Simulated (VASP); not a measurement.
# Ge (I4_1/amd) in VASP: single point with PBE

Aim: the single point of Ge with PBE.

Program: VASP 6.6.1. These are calculated values, not measurements. Logs are shortened: lines on timing, memory, paths and dates and some standing lists are left out, and cuts for length are marked.

## (1) The cell of the first run

The structure is tetragonal, space group I4_1/amd (No. 141). Conventional cell: a = 4.001 Å, b = 4.001 Å, c = 5.601 Å, α = 90.00°, β = 90.00°, γ = 90.00°. Within 3.2 Å of Ge (site symmetry -4m2) lie 4 Ge at 2.44 Å.

## (2) Single point, PBE

Input file INCAR:

```
SYSTEM = Ge
ALGO = Normal ; EDIFF = 1E-6
ENCUT = 500 ; GGA = PE
GGA_COMPAT = .False. ; ISIF = 2
ISMEAR = 0 ; LASPH = .True.
LCHARG = .False. ; LREAL = .False.
LWAVE = .False. ; NBANDS = 36
NELM = 120 ; PREC = Accurate
SIGMA = 0.01
```

Input file KPOINTS:

```
k-points
0
Gamma
  8 8 6
  0 0 0
```

Input file POSCAR:

```
Ge
1.0
    4.0008101680      0.0000000000      0.0000000000
    0.0000000000      4.0008101680      0.0000000000
    0.0000000000      0.0000000000      5.6014200000
Ge
4
Direct
    0.0000000000      0.0000000000      0.0000000000
    0.5000000000      0.0000000000      0.2500000000
    0.5000000000      0.5000000000      0.5000000000
    0.0000000000      0.5000000000      0.7500000000
```

Potentials or basis: VASP PAW PBE potentials, release 64 (Ge_d).

Command:

```console
cat potpaw_PBE.64/Ge_d/POTCAR > POTCAR
mpirun -np 1 vasp_std > vasp.out
```

OUTCAR:

```text
SYSTEM = Ge
   EDIFF = 1E-6
   ENCUT = 500
   GGA = PE
   ISIF = 2
   ISMEAR = 0
   LASPH = .True.
   LREAL = .False.
   NELM = 120
   PREC = Accurate

 ion  position               nearest neighbor table
   1  0.000  0.000  0.000-   2 2.44   4 2.44   4 2.44   2 2.44
   2  0.500  0.000  0.250-   1 2.44   3 2.44   3 2.44   1 2.44
   3  0.500  0.500  0.500-   2 2.44   4 2.44   2 2.44   4 2.44
   4  0.000  0.500  0.750-   1 2.44   3 2.44   1 2.44   3 2.44

  LATTYP: Found a simple tetragonal cell.
 ALAT       =     4.0008101680
 C/A-ratio  =     1.4000714267

  Lattice vectors:

 A1 = (   4.0008101680,   0.0000000000,   0.0000000000)
 A2 = (   0.0000000000,   4.0008101680,   0.0000000000)
 A3 = (   0.0000000000,   0.0000000000,   5.6014200000)

Analysis of symmetry for initial positions (statically):
=====================================================================
 Subroutine PRICEL returns following result:

  LATTYP: Found a body centered tetragonal cell.
 ALAT       =     4.0008101680
 C/A-ratio  =     1.4000714267

  Lattice vectors:

 A1 = (  -2.0004050840,  -2.0004050840,  -2.8007100000)
 A2 = (   2.0004050840,   2.0004050840,  -2.8007100000)
 A3 = (   2.0004050840,  -2.0004050840,   2.8007100000)

   2 primitive cells build up your supercell.

 Routine SETGRP: Setting up the symmetry group for a
 simple tetragonal supercell.

 Subroutine GETGRP returns: Found 16 space group operations
 (whereof  8 operations were pure point group operations)
 out of a pool of 16 trial point group operations.

The static configuration has the point symmetry D_2d.
 The point group associated with its full space group is D_4h.

Analysis of symmetry for dynamics (positions and initial velocities):
=====================================================================
 Subroutine PRICEL returns following result:

  LATTYP: Found a body centered tetragonal cell.
 ALAT       =     4.0008101680
 C/A-ratio  =     1.4000714267

  Lattice vectors:

 A1 = (  -2.0004050840,  -2.0004050840,  -2.8007100000)
 A2 = (   2.0004050840,   2.0004050840,  -2.8007100000)
 A3 = (   2.0004050840,  -2.0004050840,   2.8007100000)

   2 primitive cells build up your supercell.

 Routine SETGRP: Setting up the symmetry group for a
 simple tetragonal supercell.

 Subroutine GETGRP returns: Found 16 space group operations
 (whereof  8 operations were pure point group operations)
 out of a pool of 16 trial point group operations.

The dynamic configuration has the point symmetry D_2d.
 The point group associated with its full space group is D_4h.

 Subroutine INISYM returns: Found 16 space group operations
 (whereof  8 operations are pure point group operations),
 and found     2 'primitive' translations

----------------------------------------------------------------------------------------

                                     Primitive cell

  volume of cell :      44.8295

  direct lattice vectors                    reciprocal lattice vectors
    -2.000405084 -2.000405084 -2.800710000     0.000000000 -0.249949375 -0.178526159
     2.000405084  2.000405084 -2.800710000     0.249949375  0.000000000 -0.178526159
     2.000405084 -2.000405084  2.800710000     0.249949375 -0.249949375  0.000000000

  length of vectors
     3.980856378  3.980856378  3.980856378     0.307158395  0.307158395  0.353481796

  position of ions in fractional coordinates (direct lattice)
     0.000000000  0.000000000  0.000000000
     0.750000000  0.250000000  0.500000000

  ion indices of the primitive-cell ions
   primitive index   ion index
                 1           1
                 2           2

----------------------------------------------------------------------------------------

 KPOINTS: k-points

Automatic generation of k-mesh.
 Grid dimensions read from file:
 generate k-points for:    8    8    6

 Generating k-lattice:

  Cartesian coordinates                     Fractional coordinates (reciprocal lattice)
     0.031243672  0.000000000  0.000000000     0.125000000  0.000000000  0.000000000
     0.000000000  0.031243672  0.000000000     0.000000000  0.125000000  0.000000000
     0.000000000  0.000000000  0.029754360     0.000000000  0.000000000  0.166666667

  Length of vectors
     0.031243672  0.031243672  0.029754360

  Shift w.r.t. Gamma in fractional coordinates (k-lattice)
     0.000000000  0.000000000  0.000000000

 Subroutine IBZKPT returns following result:
 ===========================================

 Found     60 irreducible k-points:

 Following reciprocal coordinates:
            Coordinates               Weight
  0.000000  0.000000  0.000000      1.000000
  0.125000  0.000000  0.000000      4.000000
  0.250000  0.000000  0.000000      4.000000
  0.375000  0.000000  0.000000      4.000000
  0.500000  0.000000  0.000000      2.000000
  0.125000  0.125000  0.000000      4.000000
[... 16 lines left out ...]
  0.375000  0.125000  0.166667     16.000000
  0.500000  0.125000  0.166667      8.000000
 [... further k-points ...]
   k-points           NKPTS =     60   k-points in BZ     NKDIM =     60   number of bands    NBANDS=     36
   number of dos      NEDOS =    301   number of ions     NIONS =      4
   total plane-waves  NPLWV =  37800
   dimension x,y,z NGX =    30 NGY =   30 NGZ =   42
   dimension x,y,z NGXF=    60 NGYF=   60 NGZF=   84
   ions per type =               4
   NGX,Y,Z   is equivalent  to a cutoff of  12.47, 12.47, 12.47 a.u.
   NGXF,Y,Z  is equivalent  to a cutoff of  24.93, 24.93, 24.93 a.u.
 SYSTEM =  Ge
   PREC   = accura    normal or accurate (medium, high low for compatibility)
   ISTART =      0    job   : 0-new  1-cont  2-samecut
   ICHARG =      2    charge: 1-file 2-atom 10-const
   ISPIN  =      1    spin polarized calculation?
   LNONCOLLINEAR =      F non collinear calculations
   LSORBIT =      F    spin-orbit coupling
   LASPH  =      T    aspherical Exc in radial PAW
   ENCUT  =  500.0 eV  36.75 Ry    6.06 a.u.   7.29  7.29 10.21*2*pi/ulx,y,z
   NELM   =    120;   NELMIN=  2; NELMDL= -5     # of ELM steps
   EDIFF  = 0.1E-05   stopping-criterion for ELM
   LREAL  =      F    real-space projection
[... 7 lines left out ...]
   TEBEG  =    0.0;   TEEND  =   0.0 temperature during run
   PSTRESS=    0.0 pullay stress
   NELECT =      56.0000    total number of electrons
   NUPDOWN=      -1.0000    fix difference up-down
   EMIN   =  10.00;   EMAX   =-10.00  energy-range for DOS
   EFERMI =   0.00;   METHOD = LEGACY
   ISMEAR =     0;   SIGMA  =   0.01  broadening in eV -4-tet -1-fermi 0-gaus
   EFERMI_NEDOS =   21; number of points for ismear=-14 and -15
   IALGO  =     38    algorithm
   IMIX   =      4    mixing-type and parameters
     AMIX     =   0.40;   BMIX     =  1.00
     AMIX_MAG =   1.60;   BMIX_MAG =  1.00
  volume/ion in A,a.u.               =      22.41       151.26
  Fermi-wavevector in a.u.,A,eV,Ry     =   1.399392  2.644468 26.644275  1.958299
  Thomas-Fermi vector in A             =   2.522456
   LORBIT       =      0    0 simple, 1 ext, 2 COOP (PROOUT), +10 PAW based schemes
   GGA     = PE    functional components
   LHFCALC =     F    Hartree Fock is set to
   AEXX    =    0.0000 exact exchange contribution
   IVDW    =     0    specifies the selected vdW correction
   LEPSILON=     F    determine dielectric tensor
   LRPA    =     F    only Hartree local field effects (RPA)
 non-spin polarized calculation
 Gauss-broadening in eV      SIGMA  =   0.01
  energy-cutoff  :      500.00
  volume of cell :       89.66
 maximum number of plane-waves:      2308
 NGX is ok and might be reduce to    30

 number of electron      55.9999921 magnetization

 Free energy of the ion-electron system (eV)
  ---------------------------------------------------
  ext. energy  EPLUGINS =         0.00000000
  ---------------------------------------------------
  free energy    TOTEN  =       -17.98807933 eV

  energy without entropy =      -17.98807933  energy(sigma->0) =      -17.98807933

 E-fermi :   5.1782     XC(G=0):  -9.9719

 val. band max:        5.1416060154   @ k =   0.0000   0.0000   0.0000
 cond. band min:       5.2149496962   @ k =   0.0000   0.0000   0.0000
 fundamental gap:      0.0733436809
 Fermi energy:         5.1782328884

 k-point     1 :       0.0000    0.0000    0.0000
  band No.  band energies     occupation
      1     -19.7734      2.00000
      2     -19.7734      2.00000
      3     -19.7415      2.00000
      4     -19.7397      2.00000
      5     -19.7397      2.00000
      6     -19.7034      2.00000
[... 28 lines left out ...]
     35      11.5400      0.00000
     36      14.4998      0.00000

 k-point     2 :       0.1250    0.0000    0.0000
  band No.  band energies     occupation
      1     -19.7820      2.00000
      2     -19.7738      2.00000
      3     -19.7475      2.00000
      4     -19.7448      2.00000
      5     -19.7399      2.00000
      6     -19.6965      2.00000
[... 28 lines left out ...]
     35      12.2019      0.00000
     36      13.4930      0.00000

 k-point     3 :       0.2500    0.0000    0.0000
  band No.  band energies     occupation
      1     -19.7922      2.00000
      2     -19.7746      2.00000
      3     -19.7595      2.00000
      4     -19.7542      2.00000
      5     -19.7344      2.00000
      6     -19.6835      2.00000
[... 28 lines left out ...]
     35      12.3808      0.00000
     36      12.6078      0.00000
[... 742 lines left out ...]
 k-point    23 :       0.3750    0.1250    0.1667
  band No.  band energies     occupation
      1     -19.7897      2.00000
      2     -19.7769      2.00000
      3     -19.7727      2.00000
      4     -19.7633      2.00000
      5     -19.7244      2.00000
      6     -19.6839      2.00000
[... 28 lines left out ...]
     35      11.1783      0.00000
     36      11.7380      0.00000

 k-point    24 :       0.5000    0.1250    0.1667
  band No.  band energies     occupation
      1     -19.7822      2.00000
      2     -19.7822      2.00000
      3     -19.7720      2.00000
      4     -19.7720      2.00000
      5     -19.7031      2.00000
      6     -19.7031      2.00000
[... 28 lines left out ...]
     35      11.1463      0.00000
     36      11.1463      0.00000

 [... further k-points ...]

------------------------ aborting loop because EDIFF is reached ----------------------------------------

  FORCE on cell =-STRESS in cart. coord.  units (eV):
  Direction    XX          YY          ZZ          XY          YZ          ZX
  --------------------------------------------------------------------------------------
  -------------------------------------------------------------------------------------
  Total        2.2706061      2.2706061      2.6001670      0.0000000      0.0000000      0.0000000
  in kB       40.5749842     40.5749842     46.4641291      0.0000000      0.0000000      0.0000000
  external PRESSURE =      42.5380325 kB  Pullay stress =       0.0000000 kB

 VOLUME and BASIS-vectors are now :
 -----------------------------------------------------------------------------
  energy-cutoff  :      500.00
  volume of cell :       89.66
      direct lattice vectors                 reciprocal lattice vectors
     4.000810168  0.000000000  0.000000000     0.249949375  0.000000000  0.000000000
     0.000000000  4.000810168  0.000000000     0.000000000  0.249949375  0.000000000
     0.000000000  0.000000000  5.601420000     0.000000000  0.000000000  0.178526159

 POSITION                                       TOTAL-FORCE (eV/Angst)
 -----------------------------------------------------------------------------------
      0.00000      0.00000      0.00000        -0.000000      0.000000      0.000000
      2.00041      0.00000      1.40036         0.000000      0.000000     -0.000000
      2.00041      2.00041      2.80071        -0.000000     -0.000000      0.000000
      0.00000      2.00041      4.20106        -0.000000      0.000000      0.000000
 -----------------------------------------------------------------------------------
    total drift:                                0.000000      0.000000      0.000000

  FREE ENERGIE OF THE ION-ELECTRON SYSTEM (eV)
  ---------------------------------------------------
  free  energy   TOTEN  =       -17.9880793278 eV

  energy  without entropy=      -17.9880793278  energy(sigma->0) =      -17.98807933
```

Wall time 2.3 min (1 thread of Intel Xeon 8481C, shared host); peak memory 0.26 GiB.

Results:

| Item | Value |
| --- | --- |
| Free energy | -17.9881 eV |
| Pressure | 4.3 GPa |
| Band gap on the k mesh | 0.07 eV |

Stress tensor (GPa, compression positive):
```
4.06 0.00 0.00
0.00 4.06 0.00
0.00 0.00 4.65
```

Caveat: the cell stands under pressure. A k mesh can miss the band edges.
